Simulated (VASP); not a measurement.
# Te3WCl2 (P4/mmm) in VASP: a series of runs

Te3WCl2 is run at these levels: PBE; tasks: relaxation of cell and atoms, single point.

Program: VASP 6.6.1. These are calculated values, not measurements. Logs are shortened: lines on timing, memory, paths and dates and some standing lists are left out, and cuts for length are marked.

### Step 1. The cell of the first run

The structure is tetragonal, space group P4/mmm (No. 123). Conventional cell: a = 5.100 Å, b = 5.100 Å, c = 7.641 Å, α = 90.00°, β = 90.00°, γ = 90.00°. Te (site symmetry mmm) has 2 Te at 2.55 Å and 2 W at 2.55 Å and 4 Cl at 3.12 Å within 3.4 Å. Te (site symmetry 4/mmm) has 4 Te at 2.55 Å within 3.4 Å. W (site symmetry 4/mmm) has 2 Cl at 1.80 Å within 2.4 Å. Within 2.4 Å of Cl (site symmetry 4mm) lie 1 W at 1.80 Å.

The cell was generated, and may not be a known phase.

### Step 2. Relaxation of cell and atoms, PBE

INCAR reads:

```
PREC = Accurate
ENCUT = 600
EDIFF = 1E-6
ISMEAR = 0
SIGMA = 0.1
LREAL = F
LASPH = T
NELM = 100
ALGO = Normal
ISIF = 3
LWAVE = F
LCHARG = F
GGA = PE
IBRION = 2
NSW = 90
EDIFFG = -0.04
```

KPOINTS reads:

```
regular mesh
0
Gamma
  4 4 2
```

POSCAR reads:

```
Te3WCl2
1.0
    5.1001005500      0.0000000000      0.0000000000
    0.0000000000      5.1001005500      0.0000000000
    0.0000000000      0.0000000000      7.6406355700
Te W Cl
3 1 2
Direct
    0.5000000000      0.0000000000      0.5000000000
    0.0000000000      0.5000000000      0.5000000000
    0.5000000000      0.5000000000      0.5000000000
    0.0000000000      0.0000000000      0.5000000000
    0.0000000000      0.0000000000      0.7352392100
    0.0000000000      0.0000000000      0.2647607900
```

Potentials or basis: VASP PAW PBE potentials, release 64 (Te, W_sv, Cl).

Launch:

```bash
cat potpaw_PBE.64/Te/POTCAR potpaw_PBE.64/W_sv/POTCAR potpaw_PBE.64/Cl/POTCAR > POTCAR
mpirun -np 1 vasp_std > vasp.out
```

OUTCAR:

```text
PREC = Accurate
   ENCUT = 600
   EDIFF = 1E-6
   ISMEAR = 0
   LREAL = F
   LASPH = T
   NELM = 100
   ISIF = 3
   GGA = PE
   IBRION = 2
   NSW = 90
   EDIFFG = -0.04

 ion  position               nearest neighbor table
   1  0.500  0.000  0.500-   3 2.55   4 2.55   3 2.55   4 2.55   5 3.12   6 3.12   5 3.12   6 3.12
                             2 3.61   2 3.61   2 3.61   2 3.61
   2  0.000  0.500  0.500-   3 2.55   4 2.55   4 2.55   3 2.55   5 3.12   5 3.12   6 3.12   6 3.12
                             1 3.61   1 3.61   1 3.61   1 3.61
   3  0.500  0.500  0.500-   1 2.55   2 2.55   1 2.55   2 2.55
   4  0.000  0.000  0.500-   5 1.80   6 1.80   1 2.55   2 2.55   2 2.55   1 2.55
   5  0.000  0.000  0.735-   4 1.80   2 3.12   1 3.12   2 3.12   1 3.12
   6  0.000  0.000  0.265-   4 1.80   2 3.12   1 3.12   2 3.12   1 3.12

  LATTYP: Found a simple tetragonal cell.
 ALAT       =     5.1001005500
 C/A-ratio  =     1.4981343005

  Lattice vectors:

 A1 = (   5.1001005500,   0.0000000000,   0.0000000000)
 A2 = (   0.0000000000,   5.1001005500,   0.0000000000)
 A3 = (   0.0000000000,   0.0000000000,   7.6406355700)

Analysis of symmetry for initial positions (statically):
=====================================================================
 Subroutine PRICEL returns:
 Original cell was already a primitive cell.

 Routine SETGRP: Setting up the symmetry group for a
 simple tetragonal supercell.

 Subroutine GETGRP returns: Found 16 space group operations
 (whereof 16 operations were pure point group operations)
 out of a pool of 16 trial point group operations.

The static configuration has the point symmetry D_4h.

Analysis of symmetry for dynamics (positions and initial velocities):
=====================================================================
 Subroutine PRICEL returns:
 Original cell was already a primitive cell.

 Routine SETGRP: Setting up the symmetry group for a
 simple tetragonal supercell.

 Subroutine GETGRP returns: Found 16 space group operations
 (whereof 16 operations were pure point group operations)
 out of a pool of 16 trial point group operations.

The dynamic configuration has the point symmetry D_4h.

 Subroutine INISYM returns: Found 16 space group operations
 (whereof 16 operations are pure point group operations),
 and found     1 'primitive' translations

----------------------------------------------------------------------------------------

                                     Primitive cell

  volume of cell :     198.7408

  direct lattice vectors                    reciprocal lattice vectors
     5.100100550  0.000000000  0.000000000     0.196074566  0.000000000  0.000000000
     0.000000000  5.100100550  0.000000000     0.000000000  0.196074566  0.000000000
     0.000000000  0.000000000  7.640635570     0.000000000  0.000000000  0.130879165

  length of vectors
     5.100100550  5.100100550  7.640635570     0.196074566  0.196074566  0.130879165

  position of ions in fractional coordinates (direct lattice)
     0.500000000  0.000000000  0.500000000
     0.000000000  0.500000000  0.500000000
     0.500000000  0.500000000  0.500000000
     0.000000000  0.000000000  0.500000000
     0.000000000  0.000000000  0.735239210
     0.000000000  0.000000000  0.264760790

  ion indices of the primitive-cell ions
   primitive index   ion index
                 1           1
                 2           2
                 3           3
                 4           4
                 5           5
                 6           6

----------------------------------------------------------------------------------------

 KPOINTS: regular mesh

Automatic generation of k-mesh.
 Grid dimensions read from file:
 generate k-points for:    4    4    2

 Generating k-lattice:

  Cartesian coordinates                     Fractional coordinates (reciprocal lattice)
     0.049018641  0.000000000  0.000000000     0.250000000  0.000000000  0.000000000
     0.000000000  0.049018641  0.000000000     0.000000000  0.250000000  0.000000000
     0.000000000  0.000000000  0.065439582     0.000000000  0.000000000  0.500000000

  Length of vectors
     0.049018641  0.049018641  0.065439582

  Shift w.r.t. Gamma in fractional coordinates (k-lattice)
     0.000000000  0.000000000  0.000000000

 Subroutine IBZKPT returns following result:
 ===========================================

 Found     12 irreducible k-points:

 Following reciprocal coordinates:
            Coordinates               Weight
  0.000000  0.000000  0.000000      1.000000
  0.250000  0.000000  0.000000      4.000000
  0.500000  0.000000  0.000000      2.000000
  0.250000  0.250000  0.000000      4.000000
  0.500000  0.250000  0.000000      4.000000
  0.500000  0.500000  0.000000      1.000000
  0.000000  0.000000  0.500000      1.000000
  0.250000  0.000000  0.500000      4.000000
  0.500000  0.000000  0.500000      2.000000
  0.250000  0.250000  0.500000      4.000000
  0.500000  0.250000  0.500000      4.000000
  0.500000  0.500000  0.500000      1.000000
   k-points           NKPTS =     12   k-points in BZ     NKDIM =     12   number of bands    NBANDS=     27
   number of dos      NEDOS =    301   number of ions     NIONS =      6
   total plane-waves  NPLWV = 112896
   dimension x,y,z NGX =    42 NGY =   42 NGZ =   64
   dimension x,y,z NGXF=    84 NGYF=   84 NGZF=  128
   ions per type =               3   1   2
   NGX,Y,Z   is equivalent  to a cutoff of  13.69, 13.69, 13.93 a.u.
   NGXF,Y,Z  is equivalent  to a cutoff of  27.38, 27.38, 27.85 a.u.
 SYSTEM =  unknown system
   PREC   = accura    normal or accurate (medium, high low for compatibility)
   ISTART =      0    job   : 0-new  1-cont  2-samecut
   ICHARG =      2    charge: 1-file 2-atom 10-const
   ISPIN  =      1    spin polarized calculation?
   LNONCOLLINEAR =      F non collinear calculations
   LSORBIT =      F    spin-orbit coupling
   LASPH  =      T    aspherical Exc in radial PAW
   ENCUT  =  600.0 eV  44.10 Ry    6.64 a.u.  10.19 10.19 15.26*2*pi/ulx,y,z
   NELM   =    100;   NELMIN=  2; NELMDL= -5     # of ELM steps
   EDIFF  = 0.1E-05   stopping-criterion for ELM
   LREAL  =      F    real-space projection
   EDIFFG = -.4E-01   stopping-criterion for IOM
   NSW    =     90    number of steps for IOM
   IBRION =      2    ionic relax: 0-MD 1-quasi-New 2-CG
   NFREE  =      1    steps in history (QN), initial steepest desc. (CG)
   ISIF   =      3    stress and relaxation
   ISYM   =      2    0-nonsym 1-usesym 2-fastsym
   POTIM  = 0.5000    time-step for ionic-motion
   TEBEG  =    0.0;   TEEND  =   0.0 temperature during run
   PSTRESS=    0.0 pullay stress
   NELECT =      46.0000    total number of electrons
   NUPDOWN=      -1.0000    fix difference up-down
   EMIN   =  10.00;   EMAX   =-10.00  energy-range for DOS
   EFERMI =   0.00;   METHOD = LEGACY
   ISMEAR =     0;   SIGMA  =   0.10  broadening in eV -4-tet -1-fermi 0-gaus
   EFERMI_NEDOS =   21; number of points for ismear=-14 and -15
   IALGO  =     38    algorithm
   IMIX   =      4    mixing-type and parameters
     AMIX     =   0.40;   BMIX     =  1.00
     AMIX_MAG =   1.60;   BMIX_MAG =  1.00
  volume/ion in A,a.u.               =      33.12       223.53
  Fermi-wavevector in a.u.,A,eV,Ry     =   1.005152  1.899462 13.746384  1.010331
  Thomas-Fermi vector in A             =   2.137813
   LORBIT       =      0    0 simple, 1 ext, 2 COOP (PROOUT), +10 PAW based schemes
   GGA     = PE    functional components
   LHFCALC =     F    Hartree Fock is set to
   AEXX    =    0.0000 exact exchange contribution
   IVDW    =     0    specifies the selected vdW correction
   LEPSILON=     F    determine dielectric tensor
   LRPA    =     F    only Hartree local field effects (RPA)
 conjugate gradient relaxation of ions
 non-spin polarized calculation
 Gauss-broadening in eV      SIGMA  =   0.10
  energy-cutoff  :      600.00
  volume of cell :      198.74
 maximum number of plane-waves:      6704
 NGX is ok and might be reduce to    42

--------------------------------------- Ionic step        1  -------------------------------------------

 number of electron      46.0000001 magnetization

 Free energy of the ion-electron system (eV)
  ---------------------------------------------------
  ext. energy  EPLUGINS =         0.00000000
  ---------------------------------------------------
  free energy    TOTEN  =       -11.97928593 eV

  energy without entropy =      -11.96252961  energy(sigma->0) =      -11.97090777

------------------------ aborting loop because EDIFF is reached ----------------------------------------

  FORCE on cell =-STRESS in cart. coord.  units (eV):
  Direction    XX          YY          ZZ          XY          YZ          ZX
  --------------------------------------------------------------------------------------
  -------------------------------------------------------------------------------------
  Total       46.4258926     46.4258926     92.0645426      0.0000000      0.0000000      0.0000000
  in kB      374.2690213    374.2690213    742.1915741      0.0000000      0.0000000      0.0000000
  external PRESSURE =     496.9098722 kB  Pullay stress =       0.0000000 kB
[... 25 lines left out ...]
  energy  without entropy=      -11.9625296120  energy(sigma->0) =      -11.97090777

--------------------------------------- Ionic step        2  -------------------------------------------

 number of electron      45.9999989 magnetization

------------------------ aborting loop EDIFF was not reached (unconverged)  ----------------------------

  FORCE on cell =-STRESS in cart. coord.  units (eV):
  Direction    XX          YY          ZZ          XY          YZ          ZX
  --------------------------------------------------------------------------------------
  -------------------------------------------------------------------------------------
  Total      -16.7617062    -16.7617062     -9.6393176      0.0000000      0.0000000      0.0000000
  in kB      -41.1729148    -41.1729148    -23.6777090      0.0000000      0.0000000      0.0000000
  external PRESSURE =     -35.3411795 kB  Pullay stress =       0.0000000 kB

 VOLUME and BASIS-vectors are now :
 -----------------------------------------------------------------------------
  energy-cutoff  :      600.00
  volume of cell :      652.25
      direct lattice vectors                 reciprocal lattice vectors
     7.003890118  0.000000000  0.000000000     0.142777797  0.000000000  0.000000000
     0.000000000  7.003890118 -0.000000000     0.000000000  0.142777797  0.000000000
    -0.000000000  0.000000000 13.296536953     0.000000000  0.000000000  0.075207552
[... 52 lines left out ...]
  FREE ENERGIE OF THE ION-ELECTRON SYSTEM (eV)
  ---------------------------------------------------
  free  energy   TOTEN  =       -14.8601744530 eV

  energy  without entropy=      -14.7298839004  energy(sigma->0) =      -14.79502918

 E-fermi :  -1.6261     XC(G=0):  -5.8466

 val. band max:       -1.6286245539   @ k =   0.5000   0.0000   0.5000
 cond. band min:      -1.5642385132   @ k =   0.2500   0.0000   0.5000
 fundamental gap:      0.0643860407
 Fermi energy:        -1.6261438558

 k-point     1 :       0.0000    0.0000    0.0000
  band No.  band energies     occupation
      1     -76.4574      2.00000
      2     -40.7132      2.00000
      3     -40.4644      2.00000
      4     -40.4644      2.00000
      5     -14.2132      2.00000
      6     -14.0899      2.00000
[... 349 lines left out ...]
     26      -0.3731      0.00000
     27       0.1246      0.00000

[... ionic steps 4 to 22 ...]

--------------------------------------- Ionic step       23  -------------------------------------------

 number of electron      46.0000003 magnetization

------------------------ aborting loop because EDIFF is reached ----------------------------------------

  FORCE on cell =-STRESS in cart. coord.  units (eV):
  Direction    XX          YY          ZZ          XY          YZ          ZX
  --------------------------------------------------------------------------------------
  -------------------------------------------------------------------------------------
  Total       -0.1715598     -0.1715598      0.5703344      0.0000000      0.0000000      0.0000000
  in kB       -0.9934280     -0.9934280      3.3025573      0.0000000      0.0000000      0.0000000
  external PRESSURE =       0.4385671 kB  Pullay stress =       0.0000000 kB
[... 65 lines left out ...]
  energy  without entropy=      -25.9813036629  energy(sigma->0) =      -25.99281701

--------------------------------------- Ionic step       25  -------------------------------------------

 number of electron      46.0000004 magnetization

 Free energy of the ion-electron system (eV)
  ---------------------------------------------------
  ext. energy  EPLUGINS =         0.00000000
  ---------------------------------------------------
  free energy    TOTEN  =       -26.00672619 eV

  energy without entropy =      -25.98365640  energy(sigma->0) =      -25.99519129

 E-fermi :   0.9852     XC(G=0):  -6.4962

 val. band max:        0.8190223938   @ k =   0.5000   0.0000   0.0000
 cond. band min:       0.9932288770   @ k =   0.0000   0.0000   0.0000
 fundamental gap:      0.1742064832
 Fermi energy:         0.9852100286

 k-point     1 :       0.0000    0.0000    0.0000
  band No.  band energies     occupation
      1     -74.1966      2.00000
      2     -38.7946      2.00000
      3     -38.1208      2.00000
      4     -38.1208      2.00000
      5     -14.9512      2.00000
      6     -14.4574      2.00000
[... 382 lines left out ...]
  FREE ENERGIE OF THE ION-ELECTRON SYSTEM (eV)
  ---------------------------------------------------
  free  energy   TOTEN  =       -26.0067261895 eV

  energy  without entropy=      -25.9836563961  energy(sigma->0) =      -25.99519129

 reached required accuracy - stopping structural energy minimisation
```

Run time: 25 min. Hardware: 1 thread of Intel Xeon 6975P-C (Granite Rapids), shared host; peak memory 0.38 GiB.

Results:

| Item | Value |
| --- | --- |
| Free energy | -26.0067 eV |
| Relaxed volume | 46.67 Å³/atom |
| Relaxed cell | a = 5.794 Å, b = 5.794 Å, c = 8.340 Å, α = 90.00°, β = 90.00°, γ = 90.00° |
| Space group after relaxing (to 0.1 Å) | P4/mmm (No. 123) |
| Energy gained by relaxing | 2337.9 meV/atom |
| Ionic steps | 25 |
| Pressure after relaxing | 0.0 GPa |
| Largest force after relaxing | 0.021 eV/Å |
| Band gap on the k mesh | zero (bands 23 and 24 overlap by 0.77 eV) |

Forces on the atoms (eV/Å):
```
Te   0.000  0.000  0.000
Te   0.000  0.000  0.000
Te   0.000  0.000  0.000
W    0.000  0.000  0.000
Cl   0.000  0.000  0.021
Cl   0.000  0.000 -0.021
```

Stress tensor (GPa, compression positive):
```
0.00 0.00 0.00
0.00 0.00 0.00
0.00 0.00 0.13
```

The path:
```csv
step,energy change (eV),largest force (eV/Å),pressure (GPa),volume (Å³)
1,0.0000,25.5966,49.69,198.74
2,-2.1587,1.8871,-3.53,652.25
3,-2.8809,1.7526,-3.57,601.27
4,-3.4819,1.3365,-3.71,560.73
5,-8.8229,1.8213,-4.19,350.32
6,-11.9058,2.6271,0.50,267.76
7,-12.1182,1.3382,8.51,231.63
8,-12.2427,2.2063,4.14,247.22
9,-12.2532,2.0772,4.91,244.01
10,-13.5010,1.9188,-3.69,291.40
11,-13.6092,2.0017,-2.55,277.68
12,-13.9475,0.4901,0.77,260.33
13,-13.9785,0.2502,-0.15,263.87
14,-13.9785,0.1967,-0.09,263.59
15,-13.9867,0.1771,0.14,262.80
16,-13.9897,0.1576,0.37,262.01
17,-13.9962,0.2013,0.23,263.89
18,-14.0073,0.3325,-0.17,269.55
19,-14.0084,0.3839,-0.31,271.71
20,-14.0123,0.3266,-0.26,272.38
21,-14.0206,0.1489,-0.13,274.39
22,-14.0219,0.2313,0.18,278.43
23,-14.0239,0.0665,0.04,276.69
24,-14.0250,0.0537,0.04,277.52
25,-14.0274,0.0210,0.04,280.01
```

Final structure:
```xyz
6
Lattice="5.7942 0.0000 0.0000 0.0000 5.7942 0.0000 0.0000 0.0000 8.3404" Properties=species:S:1:pos:R:3 pbc="T T T"
Te    2.8971    0.0000    4.1702
Te    0.0000    2.8971    4.1702
Te    2.8971    2.8971    4.1702
W     0.0000    0.0000    4.1702
Cl    0.0000    0.0000    6.4575
Cl    0.0000    0.0000    1.8830
```

Caveat: the k points lie up to 0.38 Å⁻¹ apart in the final cell, too coarse for converged energies and pressures of a metal; the volume moved by over 15 % at a fixed basis, so the end points are rough; spin-orbit coupling is left out, which moves the levels of the heavy elements; this functional lacks dispersion, which binds layers or chains, so the pressure and a relaxed spacing across them are unreliable.

### Step 3. Single point, PBE

This run uses another cell than the first one, of 47.77 Å³/atom.

INCAR reads:

```
ALGO = Normal
EDIFF = 1E-6
ENCUT = 520
GGA = PE
ISIF = 2
ISMEAR = 0
LASPH = True
LCHARG = False
LREAL = False
LWAVE = False
NBANDS = 32
NELM = 60
PREC = Accurate
SIGMA = 0.1
```

KPOINTS reads:

```
k-points
0
Gamma
  8 8 6
```

POSCAR reads:

```
Te3WCl2
1.0
    5.7828871122      0.0000000000      0.0000000000
    0.0000000000      5.7828871122      0.0000000000
    0.0000000000      0.0000000000      8.5705824205
Te W Cl
3 1 2
Direct
    0.5000000000      0.0000000000      0.5000000000
    0.0000000000      0.5000000000      0.5000000000
    0.5000000000      0.5000000000      0.5000000000
    0.0000000000      0.0000000000      0.5000000000
    0.0000000000      0.0000000000      0.7673249429
    0.0000000000      0.0000000000      0.2326750571
```

Potentials or basis: VASP PAW PBE potentials, release 64 (Te, W_sv, Cl).

Launch:

```bash
cat potpaw_PBE.64/Te/POTCAR potpaw_PBE.64/W_sv/POTCAR potpaw_PBE.64/Cl/POTCAR > POTCAR
mpirun -np 1 vasp_std > vasp.out
```

It took 6.1 min on 1 thread of Intel Xeon 6975P-C (Granite Rapids), shared host; peak memory 0.73 GiB.

It converged, with:

* Free energy: -26.0096 eV
* Pressure: 0.0 GPa
* Largest force: 0.003 eV/Å
* Band gap on the k mesh: zero (bands 23 and 24 overlap by 1.06 eV)

Forces on the atoms (eV/Å):
```
Te   0.000  0.000  0.000
Te   0.000  0.000  0.000
Te   0.000  0.000  0.000
W    0.000  0.000  0.000
Cl   0.000  0.000 -0.003
Cl   0.000  0.000  0.003
```

Levels at points of the mesh, in eV from the Fermi level:
```csv
k point,band 19,band 20,band 21,band 22,band 23,band 24,band 25,band 26,band 27,band 28
"(0.00, 0.00, 0.00)",-1.66,-1.66,-1.15,-1.14,0.01,0.22,0.23,0.23,0.53,3.59
"(0.50, 0.00, 0.00)",-2.08,-1.53,-1.15,-0.92,-0.32,-0.24,0.24,0.57,0.86,3.79
"(0.50, 0.50, 0.00)",-1.67,-1.46,-1.14,-1.14,-0.91,-0.91,0.62,0.62,1.78,3.59
"(0.00, 0.00, 0.50)",-1.64,-1.64,-1.15,-1.14,0.01,0.18,0.18,0.23,0.52,4.56
"(0.50, 0.00, 0.50)",-2.06,-1.56,-1.15,-0.92,-0.32,-0.28,0.19,0.57,0.83,4.35
"(0.50, 0.50, 0.50)",-1.67,-1.46,-1.16,-1.16,-0.91,-0.91,0.57,0.57,1.78,4.07
```

Caveat: spin-orbit coupling is left out, which moves the levels of the heavy elements; this functional lacks dispersion, which binds layers or chains, so the pressure and a relaxed spacing across them are unreliable.

The gap in the log of VASP goes by the Fermi energy; the results here count the filled bands.